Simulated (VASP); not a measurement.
# CmAs (Fm-3m) in VASP: further runs, part 6 of 7

VASP 6.6.1. Earlier steps stand in the parts before.

## 66. Equation of state, PBE, collinear spin, 24.91 Å³/atom (24.91 Å³/atom)

INCAR reads:

```
PREC     = Accurate       # precision mode
ENCUT    = 520            # plane-wave cutoff, eV
EDIFF    = 1E-6           # SCF threshold, eV
ISMEAR   = 0              # smearing method
SIGMA    = 0.05           # smearing width, eV
LREAL    = False          # projectors in reciprocal space
LASPH    = True           # aspherical terms in the spheres
NELM     = 100            # most SCF steps
ALGO     = Normal         # electronic algorithm
ISIF     = 2              # what is computed and relaxed
LWAVE    = False          # write WAVECAR
LCHARG   = False          # write CHGCAR
ISPIN    = 2              # spin polarisation
MAGMOM   = 7 0            # initial moments
LORBIT   = 11             # projections on sites
LMAXMIX  = 6              # l up to which the mixer works
GGA      = PE             # functional
ADDGRID  = False
```

KPOINTS reads:

```
Automatic mesh
0
Gamma
  5 5 5
```

POSCAR reads:

```
CmAs
1.0
    0.0000000000      2.9206949319      2.9206949319
    2.9206949319      0.0000000000      2.9206949319
    2.9206949319      2.9206949319      0.0000000000
Cm As
1 1
Direct
    0.5000000000      0.5000000000      0.5000000000
    0.0000000000      0.0000000000      0.0000000000
```

Potentials or basis: VASP PAW PBE potentials, release 64 (Cm, As).

On the command line:

```console
cat potpaw_PBE.64/Cm/POTCAR potpaw_PBE.64/As/POTCAR > POTCAR
mpirun -np 1 vasp_std > vasp.out
```

Wall time 51 s (1 thread of AMD EPYC 7R13 (Zen 3), shared host); peak memory 0.2 GiB.

These settings weren't tested for convergence.

What came out:

```
Free energy                                           : -25.0282 eV
Pressure                                              : 2.6 GPa
Net moment                                            : 6.90 μB per cell
Site moments                                          : Cm +6.71; As -0.10 μB
Valence electrons inside the program's atomic spheres : Cm 16.18; As 2.88
```

Caveat: the k points lie up to 0.37 Å⁻¹ apart; the magnetic or orbital state may not be the lowest; spin-orbit coupling is left out, which moves the levels of the heavy elements.

## 67. Equation of state, PBE, collinear spin, 26.46 Å³/atom (26.46 Å³/atom)

INCAR is that of step 66.

KPOINTS is that of step 66.

POSCAR reads:

```
CmAs
1.0
    0.0000000000      2.9797147713      2.9797147713
    2.9797147713      0.0000000000      2.9797147713
    2.9797147713      2.9797147713      0.0000000000
Cm As
1 1
Direct
    0.5000000000      0.5000000000      0.5000000000
    0.0000000000      0.0000000000      0.0000000000
```

On the command line:

```console
cat potpaw_PBE.64/Cm/POTCAR potpaw_PBE.64/As/POTCAR > POTCAR
mpirun -np 1 vasp_std > vasp.out
```

Run time: 78 s. Hardware: 1 thread of AMD EPYC 7R13 (Zen 3), shared host; peak memory 0.2 GiB.

These settings weren't tested for convergence.

What came out:

- Free energy: -25.0416 eV
- Pressure: -1.1 GPa
- Band gap on the k mesh: zero (filled and empty bands overlap)
- Net moment: 7.00 μB per cell
- Site moments: Cm +6.74; As -0.08 μB
- Valence electrons inside the program's atomic spheres: Cm 16.10; As 2.85

Caveat: the k points lie up to 0.37 Å⁻¹ apart, too coarse for converged energies and pressures of a metal; the magnetic or orbital state may not be the lowest; spin-orbit coupling is left out, which moves the levels of the heavy elements.

## 68. Equation of state, PBE, collinear spin, 24.91 Å³/atom (24.91 Å³/atom)

INCAR, as its differences from that of step 67:

```diff
@@ -1,3 +1,3 @@
 PREC     = Accurate       # precision mode
-ENCUT    = 520            # plane-wave cutoff, eV
+ENCUT    = 280            # plane-wave cutoff, eV
 EDIFF    = 1E-6           # SCF threshold, eV
```

KPOINTS reads:

```
Automatic mesh
0
Gamma
  7 7 7
```

POSCAR reads:

```
CmAs
1.0
    0.0000000000      2.9206949319      2.9206949319
    2.9206949319      0.0000000000      2.9206949319
    2.9206949319      2.9206949319      0.0000000000
Cm As
1 1
Direct
    0.5000000000      0.5000000000      0.5000000000
    0.0000000000      0.0000000000      0.0000000000
```

On the command line:

```console
cat potpaw_PBE.64/Cm/POTCAR potpaw_PBE.64/As/POTCAR > POTCAR
mpirun -np 1 vasp_std > vasp.out
```

It took 42 s on 1 thread of AMD EPYC 7R13 (Zen 3), shared host; peak memory 0.14 GiB.

No test shows these settings to be converged.

Results:

| Property | Result |
| --- | --- |
| Free energy | -25.0103 eV |
| Band gap on the k mesh | zero (filled and empty bands overlap) |
| Net moment | 6.96 μB per cell |
| Site moments | Cm +6.72; As -0.09 μB |
| Valence electrons inside the program's atomic spheres | Cm 16.20; As 2.88 |

Caveat: the cutoff is under 1.25 times the usual one of these potentials, so pressure, stress and relaxed cells hold a basis-set (Pulay) error; the magnetic or orbital state may not be the lowest; spin-orbit coupling is left out, which moves the levels of the heavy elements.

## 69. Equation of state, PBE, collinear spin, 26.46 Å³/atom (26.46 Å³/atom)

INCAR is that of step 68.

KPOINTS is that of step 68.

POSCAR reads:

```
CmAs
1.0
    0.0000000000      2.9797147713      2.9797147713
    2.9797147713      0.0000000000      2.9797147713
    2.9797147713      2.9797147713      0.0000000000
Cm As
1 1
Direct
    0.5000000000      0.5000000000      0.5000000000
    0.0000000000      0.0000000000      0.0000000000
```

Potentials or basis: VASP PAW PBE potentials, release 64 (Cm, As).

On the command line:

```console
cat potpaw_PBE.64/Cm/POTCAR potpaw_PBE.64/As/POTCAR > POTCAR
mpirun -np 1 vasp_std > vasp.out
```

It took 48 s on 1 thread of AMD EPYC 7R13 (Zen 3), shared host; peak memory 0.14 GiB.

No test shows these settings to be converged.

Results:

| Item | Value |
| --- | --- |
| Free energy | -25.0235 eV |
| Band gap on the k mesh | zero (filled and empty bands overlap) |
| Net moment | 6.98 μB per cell |
| Site moments | Cm +6.73; As -0.09 μB |
| Valence electrons inside the program's atomic spheres | Cm 16.13; As 2.85 |

Caveat: the cutoff is under 1.25 times the usual one of these potentials, so pressure, stress and relaxed cells hold a basis-set (Pulay) error; the magnetic or orbital state may not be the lowest; spin-orbit coupling is left out, which moves the levels of the heavy elements.

## 70. Equation of state, PBE, collinear spin, 24.91 Å³/atom (24.91 Å³/atom)

INCAR, as its differences from that of step 69:

```diff
@@ -1,3 +1,3 @@
 PREC     = Accurate       # precision mode
-ENCUT    = 280            # plane-wave cutoff, eV
+ENCUT    = 400            # plane-wave cutoff, eV
 EDIFF    = 1E-6           # SCF threshold, eV
```

KPOINTS reads:

```
Automatic mesh
0
Gamma
  6 6 6
```

POSCAR reads:

```
CmAs
1.0
    0.0000000000      2.9206949319      2.9206949319
    2.9206949319      0.0000000000      2.9206949319
    2.9206949319      2.9206949319      0.0000000000
Cm As
1 1
Direct
    0.5000000000      0.5000000000      0.5000000000
    0.0000000000      0.0000000000      0.0000000000
```

On the command line:

```console
cat potpaw_PBE.64/Cm/POTCAR potpaw_PBE.64/As/POTCAR > POTCAR
mpirun -np 1 vasp_std > vasp.out
```

Run time: 52 s. Hardware: 1 thread of AMD EPYC 7R13 (Zen 3), shared host; peak memory 0.17 GiB.

No test shows these settings to be converged.

Results:

| Quantity | Value |
| --- | --- |
| Free energy | -25.0424 eV |
| Pressure | 2.8 GPa |
| Net moment | 6.93 μB per cell |
| Site moments | Cm +6.72; As -0.10 μB |
| Valence electrons inside the program's atomic spheres | Cm 16.19; As 2.88 |

Caveat: the magnetic or orbital state may not be the lowest; spin-orbit coupling is left out, which moves the levels of the heavy elements.

## 71. Equation of state, PBE, collinear spin, 26.46 Å³/atom (26.46 Å³/atom)

INCAR is that of step 70.

KPOINTS is that of step 70.

POSCAR reads:

```
CmAs
1.0
    0.0000000000      2.9797147713      2.9797147713
    2.9797147713      0.0000000000      2.9797147713
    2.9797147713      2.9797147713      0.0000000000
Cm As
1 1
Direct
    0.5000000000      0.5000000000      0.5000000000
    0.0000000000      0.0000000000      0.0000000000
```

On the command line:

```console
cat potpaw_PBE.64/Cm/POTCAR potpaw_PBE.64/As/POTCAR > POTCAR
mpirun -np 1 vasp_std > vasp.out
```

It took 60 s on 1 thread of AMD EPYC 7R13 (Zen 3), shared host; peak memory 0.17 GiB.

These settings weren't tested for convergence.

Results:

* Free energy: -25.0568 eV
* Pressure: -1.3 GPa
* Band gap on the k mesh: zero (filled and empty bands overlap)
* Net moment: 6.97 μB per cell
* Site moments: Cm +6.74; As -0.09 μB
* Valence electrons inside the program's atomic spheres: Cm 16.11; As 2.85

Caveat: the magnetic or orbital state may not be the lowest; spin-orbit coupling is left out, which moves the levels of the heavy elements.

## 72. Equation of state, PBE, collinear spin, 24.91 Å³/atom (24.91 Å³/atom)

INCAR, as its differences from that of step 71:

```diff
@@ -1,3 +1,3 @@
 PREC     = Accurate       # precision mode
-ENCUT    = 400            # plane-wave cutoff, eV
+ENCUT    = 650            # plane-wave cutoff, eV
 EDIFF    = 1E-6           # SCF threshold, eV
```

KPOINTS reads:

```
Automatic mesh
0
Gamma
  5 5 5
```

POSCAR reads:

```
CmAs
1.0
    0.0000000000      2.9206949319      2.9206949319
    2.9206949319      0.0000000000      2.9206949319
    2.9206949319      2.9206949319      0.0000000000
Cm As
1 1
Direct
    0.5000000000      0.5000000000      0.5000000000
    0.0000000000      0.0000000000      0.0000000000
```

Potentials or basis: VASP PAW PBE potentials, release 64 (Cm, As).

On the command line:

```console
cat potpaw_PBE.64/Cm/POTCAR potpaw_PBE.64/As/POTCAR > POTCAR
mpirun -np 1 vasp_std > vasp.out
```

It took 83 s on 1 thread of AMD EPYC 7R13 (Zen 3), shared host; peak memory 0.25 GiB.

No test shows these settings to be converged.

What came out:

```
Free energy                                           : -25.0295 eV
Pressure                                              : 2.8 GPa
Net moment                                            : 6.90 μB per cell
Site moments                                          : Cm +6.71; As -0.10 μB
Valence electrons inside the program's atomic spheres : Cm 16.17; As 2.88
```

Caveat: the k points lie up to 0.37 Å⁻¹ apart; the magnetic or orbital state may not be the lowest; spin-orbit coupling is left out, which moves the levels of the heavy elements.

## 73. Equation of state, PBE, collinear spin, 26.46 Å³/atom (26.46 Å³/atom)

INCAR is that of step 72.

KPOINTS is that of step 72.

POSCAR reads:

```
CmAs
1.0
    0.0000000000      2.9797147713      2.9797147713
    2.9797147713      0.0000000000      2.9797147713
    2.9797147713      2.9797147713      0.0000000000
Cm As
1 1
Direct
    0.5000000000      0.5000000000      0.5000000000
    0.0000000000      0.0000000000      0.0000000000
```

On the command line:

```console
cat potpaw_PBE.64/Cm/POTCAR potpaw_PBE.64/As/POTCAR > POTCAR
mpirun -np 1 vasp_std > vasp.out
```

Run time: 1.9 min. Hardware: 1 thread of AMD EPYC 7R13 (Zen 3), shared host; peak memory 0.25 GiB.

No test shows these settings to be converged.

Results:

```yaml
Free_energy: -25.0429 eV
Pressure: -1.0 GPa
Band_gap_on_the_k_mesh: zero (filled and empty bands overlap)
Net_moment: 7.00 μB per cell
Site_moments: Cm +6.74; As -0.08 μB
Valence_electrons_inside_the_program's_atomic_spheres: Cm 16.10; As 2.85
```

Caveat: the k points lie up to 0.37 Å⁻¹ apart, too coarse for converged energies and pressures of a metal; the magnetic or orbital state may not be the lowest; spin-orbit coupling is left out, which moves the levels of the heavy elements.

## 74. Equation of state, PBE, collinear spin, 24.91 Å³/atom (24.91 Å³/atom)

INCAR, as its differences from that of step 73:

```diff
@@ -1,3 +1,3 @@
 PREC     = Accurate       # precision mode
-ENCUT    = 650            # plane-wave cutoff, eV
+ENCUT    = 460            # plane-wave cutoff, eV
 EDIFF    = 1E-6           # SCF threshold, eV
```

KPOINTS reads:

```
Automatic mesh
0
Gamma
  6 6 6
```

POSCAR reads:

```
CmAs
1.0
    0.0000000000      2.9206949319      2.9206949319
    2.9206949319      0.0000000000      2.9206949319
    2.9206949319      2.9206949319      0.0000000000
Cm As
1 1
Direct
    0.5000000000      0.5000000000      0.5000000000
    0.0000000000      0.0000000000      0.0000000000
```

On the command line:

```console
cat potpaw_PBE.64/Cm/POTCAR potpaw_PBE.64/As/POTCAR > POTCAR
mpirun -np 1 vasp_std > vasp.out
```

It took 73 s on 1 thread of AMD EPYC 7R13 (Zen 3), shared host; peak memory 0.18 GiB.

These settings weren't tested for convergence.

Results:

```
Free energy                                           : -25.0402 eV
Pressure                                              : 2.7 GPa
Net moment                                            : 6.93 μB per cell
Site moments                                          : Cm +6.72; As -0.10 μB
Valence electrons inside the program's atomic spheres : Cm 16.18; As 2.88
```

Caveat: the magnetic or orbital state may not be the lowest; spin-orbit coupling is left out, which moves the levels of the heavy elements.

## 75. Equation of state, PBE, collinear spin, 26.46 Å³/atom (26.46 Å³/atom)

INCAR is that of step 74.

KPOINTS is that of step 74.

POSCAR reads:

```
CmAs
1.0
    0.0000000000      2.9797147713      2.9797147713
    2.9797147713      0.0000000000      2.9797147713
    2.9797147713      2.9797147713      0.0000000000
Cm As
1 1
Direct
    0.5000000000      0.5000000000      0.5000000000
    0.0000000000      0.0000000000      0.0000000000
```

Potentials or basis: VASP PAW PBE potentials, release 64 (Cm, As).

On the command line:

```console
cat potpaw_PBE.64/Cm/POTCAR potpaw_PBE.64/As/POTCAR > POTCAR
mpirun -np 1 vasp_std > vasp.out
```

Wall time 83 s (1 thread of AMD EPYC 7R13 (Zen 3), shared host); peak memory 0.19 GiB.

These settings weren't tested for convergence.

Results:

| Property | Result |
| --- | --- |
| Free energy | -25.0545 eV |
| Pressure | -1.2 GPa |
| Band gap on the k mesh | zero (filled and empty bands overlap) |
| Net moment | 6.97 μB per cell |
| Site moments | Cm +6.74; As -0.09 μB |
| Valence electrons inside the program's atomic spheres | Cm 16.11; As 2.85 |

Caveat: the magnetic or orbital state may not be the lowest; spin-orbit coupling is left out, which moves the levels of the heavy elements.

## 76. Equation of state, PBE, collinear spin, 24.91 Å³/atom (24.91 Å³/atom)

INCAR, as its differences from that of step 75:

```diff
@@ -1,3 +1,3 @@
 PREC     = Accurate       # precision mode
-ENCUT    = 460            # plane-wave cutoff, eV
+ENCUT    = 340            # plane-wave cutoff, eV
 EDIFF    = 1E-6           # SCF threshold, eV
```

KPOINTS reads:

```
Automatic mesh
0
Gamma
  7 7 7
```

POSCAR reads:

```
CmAs
1.0
    0.0000000000      2.9206949319      2.9206949319
    2.9206949319      0.0000000000      2.9206949319
    2.9206949319      2.9206949319      0.0000000000
Cm As
1 1
Direct
    0.5000000000      0.5000000000      0.5000000000
    0.0000000000      0.0000000000      0.0000000000
```

On the command line:

```console
cat potpaw_PBE.64/Cm/POTCAR potpaw_PBE.64/As/POTCAR > POTCAR
mpirun -np 1 vasp_std > vasp.out
```

It took 86 s on 1 thread of AMD EPYC 7R13 (Zen 3), shared host; peak memory 0.17 GiB.

These settings weren't tested for convergence.

What came out:

```yaml
Free_energy: -25.0442 eV
Pressure: 3.0 GPa
Band_gap_on_the_k_mesh: zero (filled and empty bands overlap)
Net_moment: 6.96 μB per cell
Site_moments: Cm +6.73; As -0.09 μB
Valence_electrons_inside_the_program's_atomic_spheres: Cm 16.19; As 2.89
```

Caveat: the magnetic or orbital state may not be the lowest; spin-orbit coupling is left out, which moves the levels of the heavy elements.

## 77. Equation of state, PBE, collinear spin, 26.46 Å³/atom (26.46 Å³/atom)

INCAR is that of step 76.

KPOINTS is that of step 76.

POSCAR reads:

```
CmAs
1.0
    0.0000000000      2.9797147713      2.9797147713
    2.9797147713      0.0000000000      2.9797147713
    2.9797147713      2.9797147713      0.0000000000
Cm As
1 1
Direct
    0.5000000000      0.5000000000      0.5000000000
    0.0000000000      0.0000000000      0.0000000000
```

On the command line:

```console
cat potpaw_PBE.64/Cm/POTCAR potpaw_PBE.64/As/POTCAR > POTCAR
mpirun -np 1 vasp_std > vasp.out
```

Wall time 82 s (1 thread of AMD EPYC 7R13 (Zen 3), shared host); peak memory 0.17 GiB.

These settings weren't tested for convergence.

Results:

- Free energy: -25.0580 eV
- Pressure: -1.5 GPa
- Band gap on the k mesh: zero (filled and empty bands overlap)
- Net moment: 6.98 μB per cell
- Site moments: Cm +6.74; As -0.09 μB
- Valence electrons inside the program's atomic spheres: Cm 16.11; As 2.85

Caveat: the magnetic or orbital state may not be the lowest; spin-orbit coupling is left out, which moves the levels of the heavy elements.

## 78. Equation of state, PBE, collinear spin, 24.91 Å³/atom (24.91 Å³/atom)

INCAR, as its differences from that of step 77:

```diff
@@ -1,3 +1,3 @@
 PREC     = Accurate       # precision mode
-ENCUT    = 340            # plane-wave cutoff, eV
+ENCUT    = 520            # plane-wave cutoff, eV
 EDIFF    = 1E-6           # SCF threshold, eV
```

KPOINTS reads:

```
Automatic mesh
0
Gamma
  6 6 6
```

POSCAR reads:

```
CmAs
1.0
    0.0000000000      2.9206949319      2.9206949319
    2.9206949319      0.0000000000      2.9206949319
    2.9206949319      2.9206949319      0.0000000000
Cm As
1 1
Direct
    0.5000000000      0.5000000000      0.5000000000
    0.0000000000      0.0000000000      0.0000000000
```

Potentials or basis: VASP PAW PBE potentials, release 64 (Cm, As).

On the command line:

```console
cat potpaw_PBE.64/Cm/POTCAR potpaw_PBE.64/As/POTCAR > POTCAR
mpirun -np 1 vasp_std > vasp.out
```

Run time: 85 s. Hardware: 1 thread of AMD EPYC 7R13 (Zen 3), shared host; peak memory 0.2 GiB.

These settings weren't tested for convergence.

Results:

| Property | Result |
| --- | --- |
| Free energy | -25.0417 eV |
| Pressure | 2.8 GPa |
| Net moment | 6.93 μB per cell |
| Site moments | Cm +6.72; As -0.10 μB |
| Valence electrons inside the program's atomic spheres | Cm 16.18; As 2.88 |

Caveat: the magnetic or orbital state may not be the lowest; spin-orbit coupling is left out, which moves the levels of the heavy elements.

## 79. Equation of state, PBE, collinear spin, 26.46 Å³/atom (26.46 Å³/atom)

INCAR is that of step 78.

KPOINTS is that of step 78.

POSCAR reads:

```
CmAs
1.0
    0.0000000000      2.9797147713      2.9797147713
    2.9797147713      0.0000000000      2.9797147713
    2.9797147713      2.9797147713      0.0000000000
Cm As
1 1
Direct
    0.5000000000      0.5000000000      0.5000000000
    0.0000000000      0.0000000000      0.0000000000
```

On the command line:

```console
cat potpaw_PBE.64/Cm/POTCAR potpaw_PBE.64/As/POTCAR > POTCAR
mpirun -np 1 vasp_std > vasp.out
```

It took 87 s on 1 thread of AMD EPYC 7R13 (Zen 3), shared host; peak memory 0.2 GiB.

These settings weren't tested for convergence.

What came out:

```yaml
Free_energy: -25.0562 eV
Pressure: -1.3 GPa
Band_gap_on_the_k_mesh: zero (filled and empty bands overlap)
Net_moment: 6.97 μB per cell
Site_moments: Cm +6.74; As -0.09 μB
Valence_electrons_inside_the_program's_atomic_spheres: Cm 16.10; As 2.85
```

Caveat: the magnetic or orbital state may not be the lowest; spin-orbit coupling is left out, which moves the levels of the heavy elements.

## 80. Equation of state, PBE, collinear spin, 24.91 Å³/atom (24.91 Å³/atom)

INCAR, as its differences from that of step 79:

```diff
@@ -1,3 +1,3 @@
 PREC     = Accurate       # precision mode
-ENCUT    = 520            # plane-wave cutoff, eV
+ENCUT    = 400            # plane-wave cutoff, eV
 EDIFF    = 1E-6           # SCF threshold, eV
```

KPOINTS reads:

```
Automatic mesh
0
Gamma
  7 7 7
```

POSCAR reads:

```
CmAs
1.0
    0.0000000000      2.9206949319      2.9206949319
    2.9206949319      0.0000000000      2.9206949319
    2.9206949319      2.9206949319      0.0000000000
Cm As
1 1
Direct
    0.5000000000      0.5000000000      0.5000000000
    0.0000000000      0.0000000000      0.0000000000
```

On the command line:

```console
cat potpaw_PBE.64/Cm/POTCAR potpaw_PBE.64/As/POTCAR > POTCAR
mpirun -np 1 vasp_std > vasp.out
```

It took 68 s on 1 thread of AMD EPYC 7R13 (Zen 3), shared host; peak memory 0.17 GiB.

No test shows these settings to be converged.

What came out:

```
Free energy                                           : -25.0469 eV
Pressure                                              : 2.9 GPa
Band gap on the k mesh                                : zero (filled and empty bands overlap)
Net moment                                            : 6.97 μB per cell
Site moments                                          : Cm +6.73; As -0.09 μB
Valence electrons inside the program's atomic spheres : Cm 16.19; As 2.88
```

Caveat: the magnetic or orbital state may not be the lowest; spin-orbit coupling is left out, which moves the levels of the heavy elements.

## 81. Equation of state, PBE, collinear spin, 26.46 Å³/atom (26.46 Å³/atom)

INCAR is that of step 80.

KPOINTS is that of step 80.

POSCAR reads:

```
CmAs
1.0
    0.0000000000      2.9797147713      2.9797147713
    2.9797147713      0.0000000000      2.9797147713
    2.9797147713      2.9797147713      0.0000000000
Cm As
1 1
Direct
    0.5000000000      0.5000000000      0.5000000000
    0.0000000000      0.0000000000      0.0000000000
```

Potentials or basis: VASP PAW PBE potentials, release 64 (Cm, As).

On the command line:

```console
cat potpaw_PBE.64/Cm/POTCAR potpaw_PBE.64/As/POTCAR > POTCAR
mpirun -np 1 vasp_std > vasp.out
```

Wall time 86 s (1 thread of AMD EPYC 7R13 (Zen 3), shared host); peak memory 0.17 GiB.

No test shows these settings to be converged.

What came out:

- Free energy: -25.0607 eV
- Pressure: -1.3 GPa
- Band gap on the k mesh: zero (filled and empty bands overlap)
- Net moment: 6.98 μB per cell
- Site moments: Cm +6.74; As -0.09 μB
- Valence electrons inside the program's atomic spheres: Cm 16.11; As 2.85

Caveat: the magnetic or orbital state may not be the lowest; spin-orbit coupling is left out, which moves the levels of the heavy elements.

(Part 6 of 7 ends here.)
